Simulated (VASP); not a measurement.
# PtS2 in VASP: a series of runs

Runs on PtS2. Level: PBE+D3(BJ). Tasks: single point.

All numbers are computed with VASP 6.6.1; they aren't measurements. Logs are shortened: lines on timing, memory, paths and dates and some standing lists are left out, and cuts for length are marked.

## Step 1: The cell of the first run

The cell holds a slab with vacuum, 3 atoms: a = 3.257 Å, b = 3.257 Å, c = 32.000 Å, α = 90.00°, β = 90.00°, γ = 120.00°.

## Step 2: Single point, PBE+D3(BJ)

Input file INCAR:

```
PREC     = Accurate       # precision mode
ENCUT    = 400            # plane-wave cutoff, eV
EDIFF    = 1E-6           # SCF threshold, eV
ISMEAR   = 0              # smearing method
SIGMA    = 0.1            # smearing width, eV
LREAL    = F              # projectors in reciprocal space
LASPH    = T              # aspherical terms in the spheres
NELM     = 120            # most SCF steps
ALGO     = Normal         # electronic algorithm
ISIF     = 2              # what is computed and relaxed
LWAVE    = F              # write WAVECAR
LCHARG   = T              # write CHGCAR
LDIPOL   = T            
IDIPOL   = 3            
DIPOL    = 0.5 0.5 0.500
GGA      = PE             # functional
IVDW     = 12             # dispersion correction
LELF     = T              # ELF
LVHAR    = T            
LVACPOTAV= T            
NBANDS   = 18             # bands
GGA_COMPAT= F            
NELMDL   = -8
```

Input file KPOINTS:

```
Automatic mesh
0
Gamma
  15 15 1
```

Input file POSCAR:

```
PtS2
1.0
    3.2570000000      0.0000000000      0.0000000000
   -1.6285000000      2.8206447401      0.0000000000
    0.0000000000      0.0000000000     32.0000000000
Pt S
1 2
Direct
    0.0000000000      0.0000000000      0.5000000000
    0.3333333333      0.6666666667      0.5471718750
    0.3333333333      0.6666666667      0.4528281250
```

Potentials or basis: VASP PAW PBE potentials, release 64 (Pt, S).

Run with:

```bash
$ cat potpaw_PBE.64/Pt/POTCAR potpaw_PBE.64/S/POTCAR > POTCAR
$ mpirun -np 1 vasp_std > vasp.out
```

OUTCAR:

```text
PREC = Accurate
   ENCUT = 400
   EDIFF = 1E-6
   ISMEAR = 0
   LREAL = F
   LASPH = T
   NELM = 120
   ISIF = 2
   GGA = PE
   IVDW = 12
   NELMDL = -8
 IVDW          = 12

 ion  position               nearest neighbor table
   1  0.000  0.000  0.500-   2 2.41   3 2.41   2 2.41   3 2.41   2 2.41   3 2.41
   2  0.333  0.667  0.547-   1 2.41   1 2.41   1 2.41
   3  0.333  0.667  0.453-   1 2.41   1 2.41   1 2.41

  LATTYP: Found a hexagonal cell.
 ALAT       =     3.2570000000
 C/A-ratio  =     9.8249923242

  Lattice vectors:

 A1 = (   3.2570000000,   0.0000000000,   0.0000000000)
 A2 = (  -1.6285000000,   2.8206447401,   0.0000000000)
 A3 = (   0.0000000000,   0.0000000000,  32.0000000000)

Analysis of symmetry for initial positions (statically):
=====================================================================
 Subroutine PRICEL returns:
 Original cell was already a primitive cell.

 Routine SETGRP: Setting up the symmetry group for a
 hexagonal supercell.

 Subroutine GETGRP returns: Found 12 space group operations
 (whereof 12 operations were pure point group operations)
 out of a pool of 24 trial point group operations.

The static configuration has the point symmetry D_3h.

Analysis of symmetry for dynamics (positions and initial velocities):
=====================================================================
 Subroutine PRICEL returns:
 Original cell was already a primitive cell.

 Routine SETGRP: Setting up the symmetry group for a
 hexagonal supercell.

 Subroutine GETGRP returns: Found 12 space group operations
 (whereof 12 operations were pure point group operations)
 out of a pool of 24 trial point group operations.

The dynamic configuration has the point symmetry D_3h.

 Subroutine INISYM returns: Found 12 space group operations
 (whereof 12 operations are pure point group operations),
 and found     1 'primitive' translations

----------------------------------------------------------------------------------------

                                     Primitive cell

  volume of cell :     293.9789

  direct lattice vectors                    reciprocal lattice vectors
     3.257000000  0.000000000  0.000000000     0.307031010  0.177264436  0.000000000
    -1.628500000  2.820644740  0.000000000     0.000000000  0.354528873  0.000000000
     0.000000000  0.000000000 32.000000000     0.000000000  0.000000000  0.031250000

  length of vectors
     3.257000000  3.257000000 32.000000000     0.354528873  0.354528873  0.031250000

  position of ions in fractional coordinates (direct lattice)
     0.000000000  0.000000000  0.500000000
     0.333333333  0.666666667  0.547171875
     0.333333333  0.666666667  0.452828125

  ion indices of the primitive-cell ions
   primitive index   ion index
                 1           1
                 2           2
                 3           3

----------------------------------------------------------------------------------------

 KPOINTS: Automatic mesh

Automatic generation of k-mesh.
 Grid dimensions read from file:
 generate k-points for:   15   15    1

 Generating k-lattice:

  Cartesian coordinates                     Fractional coordinates (reciprocal lattice)
     0.020468734  0.011817629  0.000000000     0.066666667  0.000000000  0.000000000
     0.000000000  0.023635258  0.000000000     0.000000000  0.066666667  0.000000000
     0.000000000  0.000000000  0.031250000     0.000000000  0.000000000  1.000000000

  Length of vectors
     0.023635258  0.023635258  0.031250000

  Shift w.r.t. Gamma in fractional coordinates (k-lattice)
     0.000000000  0.000000000  0.000000000

 Subroutine IBZKPT returns following result:
 ===========================================

 Found     27 irreducible k-points:

 Following reciprocal coordinates:
            Coordinates               Weight
  0.000000  0.000000  0.000000      1.000000
  0.066667  0.000000  0.000000      6.000000
  0.133333 -0.000000  0.000000      6.000000
  0.200000  0.000000  0.000000      6.000000
  0.266667 -0.000000  0.000000      6.000000
  0.333333  0.000000  0.000000      6.000000
[... 16 lines left out ...]
  0.333333  0.200000  0.000000     12.000000
  0.400000  0.200000  0.000000      6.000000
 [... further k-points ...]
   k-points           NKPTS =     27   k-points in BZ     NKDIM =     27   number of bands    NBANDS=     18
   number of dos      NEDOS =    301   number of ions     NIONS =      3
   total plane-waves  NPLWV = 120960
   dimension x,y,z NGX =    24 NGY =   24 NGZ =  210
   dimension x,y,z NGXF=    48 NGYF=   48 NGZF=  420
   ions per type =               1   2
   NGX,Y,Z   is equivalent  to a cutoff of  12.25, 12.25, 10.91 a.u.
   NGXF,Y,Z  is equivalent  to a cutoff of  24.50, 24.50, 21.82 a.u.
 SYSTEM =  unknown system
   PREC   = accura    normal or accurate (medium, high low for compatibility)
   ISTART =      0    job   : 0-new  1-cont  2-samecut
   ICHARG =      2    charge: 1-file 2-atom 10-const
   ISPIN  =      1    spin polarized calculation?
   LNONCOLLINEAR =      F non collinear calculations
   LSORBIT =      F    spin-orbit coupling
   LASPH  =      T    aspherical Exc in radial PAW
   ENCUT  =  400.0 eV  29.40 Ry    5.42 a.u.   5.31  5.31 52.18*2*pi/ulx,y,z
   NELM   =    120;   NELMIN=  2; NELMDL= -8     # of ELM steps
   EDIFF  = 0.1E-05   stopping-criterion for ELM
   LREAL  =      F    real-space projection
   EDIFFG = 0.1E-04   stopping-criterion for IOM
   NSW    =      0    number of steps for IOM
   IBRION =     -1    ionic relax: 0-MD 1-quasi-New 2-CG
   NFREE  =      0    steps in history (QN), initial steepest desc. (CG)
   ISIF   =      2    stress and relaxation
   ISYM   =      2    0-nonsym 1-usesym 2-fastsym
   POTIM  = 0.5000    time-step for ionic-motion
   TEBEG  =    0.0;   TEEND  =   0.0 temperature during run
   PSTRESS=    0.0 pullay stress
   NELECT =      22.0000    total number of electrons
   NUPDOWN=      -1.0000    fix difference up-down
   EMIN   =  10.00;   EMAX   =-10.00  energy-range for DOS
   EFERMI =   0.00;   METHOD = LEGACY
   ISMEAR =     0;   SIGMA  =   0.10  broadening in eV -4-tet -1-fermi 0-gaus
   EFERMI_NEDOS =   21; number of points for ismear=-14 and -15
   IALGO  =     38    algorithm
   IMIX   =      4    mixing-type and parameters
     AMIX     =   0.40;   BMIX     =  1.00
     AMIX_MAG =   1.60;   BMIX_MAG =  1.00
  volume/ion in A,a.u.               =      97.99       661.29
  Fermi-wavevector in a.u.,A,eV,Ry     =   0.689885  1.303695  6.475584  0.475942
  Thomas-Fermi vector in A             =   1.771097
   LORBIT       =      0    0 simple, 1 ext, 2 COOP (PROOUT), +10 PAW based schemes
   GGA     = PE    functional components
   LHFCALC =     F    Hartree Fock is set to
   AEXX    =    0.0000 exact exchange contribution
   IVDW    =    12    specifies the selected vdW correction
   LEPSILON=     F    determine dielectric tensor
   LRPA    =     F    only Hartree local field effects (RPA)
 non-spin polarized calculation
 Gauss-broadening in eV      SIGMA  =   0.10
  energy-cutoff  :      400.00
  volume of cell :      293.98
 maximum number of plane-waves:      5387
 NGX is ok and might be reduce to    24
   NGX = 11   NGY = 11   NGZ =105

 number of electron      21.9999998 magnetization

 dipolmoment           0.000000      0.000000      0.000000 electrons x Angstroem

 Free energy of the ion-electron system (eV)
  ---------------------------------------------------
  ext. energy  EPLUGINS =         0.00000000
  ---------------------------------------------------
  free energy    TOTEN  =       -13.44900542 eV

  energy without entropy =      -13.44292803  energy(sigma->0) =      -13.44596673

 E-fermi :  -2.8642     XC(G=0):  -2.3991

 val. band max:       -2.9111950734   @ k =   0.2000   0.2000   0.0000
 cond. band min:      -2.8385693789   @ k =   0.1333  -0.0000   0.0000
 fundamental gap:      0.0726256945
 Fermi energy:        -2.8641741378

 k-point     1 :       0.0000    0.0000    0.0000
  band No.  band energies     occupation
      1     -18.4117      2.00000
      2     -16.7731      2.00000
      3     -10.1728      2.00000
      4      -8.1243      2.00000
      5      -8.1243      2.00000
      6      -7.5320      2.00000
[... 10 lines left out ...]
     17       2.2831      0.00000
     18       2.4623      0.00000

 k-point     2 :       0.0667    0.0000    0.0000
  band No.  band energies     occupation
      1     -18.3502      2.00000
      2     -16.7451      2.00000
      3     -10.1043      2.00000
      4      -8.2129      2.00000
      5      -8.0630      2.00000
      6      -7.6347      2.00000
[... 10 lines left out ...]
     17       2.3765      0.00000
     18       2.5458      0.00000

 k-point     3 :       0.1333   -0.0000    0.0000
  band No.  band energies     occupation
      1     -18.1707      2.00000
      2     -16.6641      2.00000
      3      -9.9147      2.00000
      4      -8.4437      2.00000
      5      -7.8829      2.00000
      6      -7.8775      2.00000
[... 10 lines left out ...]
     17       2.6706      0.00000
     18       2.7946      0.00000

 k-point     4 :       0.2000    0.0000    0.0000
  band No.  band energies     occupation
      1     -17.8897      2.00000
      2     -16.5394      2.00000
      3      -9.6814      2.00000
      4      -8.7063      2.00000
      5      -8.1672      2.00000
      6      -7.9495      2.00000
[... 375 lines left out ...]
      4      -9.4424      2.00000
      5      -8.3937      2.00000
      6      -8.0024      2.00000
[... 10 lines left out ...]
     17       4.4447      0.00000
     18       5.3132      0.00000

 k-point    23 :       0.3333    0.2000    0.0000
  band No.  band energies     occupation
      1     -16.5360      2.00000
      2     -15.9621      2.00000
      3      -9.9277      2.00000
      4      -9.6944      2.00000
      5      -8.5131      2.00000
      6      -7.8324      2.00000
[... 10 lines left out ...]
     17       5.0507      0.00000
     18       5.6771      0.00000

 k-point    24 :       0.4000    0.2000    0.0000
  band No.  band energies     occupation
      1     -16.4513      2.00000
      2     -15.9274      2.00000
      3      -9.9462      2.00000
      4      -9.7838      2.00000
      5      -8.6051      2.00000
      6      -7.7424      2.00000
[... 10 lines left out ...]
     17       5.4170      0.00000
     18       5.6753      0.00000

 [... further k-points ...]

------------------------ aborting loop because EDIFF is reached ----------------------------------------

 Edisp (eV)   -0.93205

 E8    (eV) :    -0.3994

  FORCE on cell =-STRESS in cart. coord.  units (eV):
  Direction    XX          YY          ZZ          XY          YZ          ZX
  --------------------------------------------------------------------------------------
  -------------------------------------------------------------------------------------
  Total       2.72784     2.72784     0.43857    -0.00000    -0.00000     0.00000
  in kB      14.86668    14.86668     2.39017    -0.00000    -0.00000     0.00000
  external pressure =       10.71 kB  Pullay stress =        0.00 kB

 VOLUME and BASIS-vectors are now :
 -----------------------------------------------------------------------------
  energy-cutoff  :      400.00
  volume of cell :      293.98
      direct lattice vectors                 reciprocal lattice vectors
     3.257000000  0.000000000  0.000000000     0.307031010  0.177264436  0.000000000
    -1.628500000  2.820644740  0.000000000     0.000000000  0.354528873  0.000000000
     0.000000000  0.000000000 32.000000000     0.000000000  0.000000000  0.031250000

 POSITION                                       TOTAL-FORCE (eV/Angst)
 -----------------------------------------------------------------------------------
      0.00000      0.00000     16.00000         0.000000      0.000000      0.000000
     -0.00000      1.88043     17.50950         0.000000     -0.000000      0.150106
     -0.00000      1.88043     14.49050        -0.000000     -0.000000     -0.150106
 -----------------------------------------------------------------------------------
    total drift:                                0.000000     -0.000000     -0.000000

  FREE ENERGIE OF THE ION-ELECTRON SYSTEM (eV)
  ---------------------------------------------------
  free  energy   TOTEN  =       -14.3810592386 eV

  energy  without entropy=      -14.3749818445  energy(sigma->0) =      -14.37802054

 vacuum level on the upper side and lower side of the slab         2.278         2.278
```

Run time: 3.3 min. Hardware: 1 thread of Intel Xeon 8481C, shared host; peak memory 0.38 GiB.

What came out:

| Item | Value |
| --- | --- |
| Free energy | -14.3811 eV |
| Largest force | 0.150 eV/Å |
| Band gap on the k mesh | zero (bands 11 and 12 overlap by 0.90 eV) |
| Dispersion energy per atom | -0.311 eV |

Forces on the atoms (eV/Å):
```
Pt   0.000  0.000  0.000
S    0.000  0.000  0.150
S    0.000  0.000 -0.150
```

Levels at points of the mesh, in eV from the Fermi level:
| k point | band 8 | band 9 | band 10 | band 11 | band 12 | band 13 | band 14 | band 15 |
| --- | --- | --- | --- | --- | --- | --- | --- | --- |
| (0.00, 0.00, 0.00) | -2.98 | -2.63 | 0.59 | 0.59 | 0.88 | 0.88 | 3.78 | 4.74 |

Caveat: spin-orbit coupling is left out, which moves the levels of the heavy elements.

(Continued in part 2 of 2.)

The gap in the log of VASP goes by the Fermi energy; the results here count the filled bands.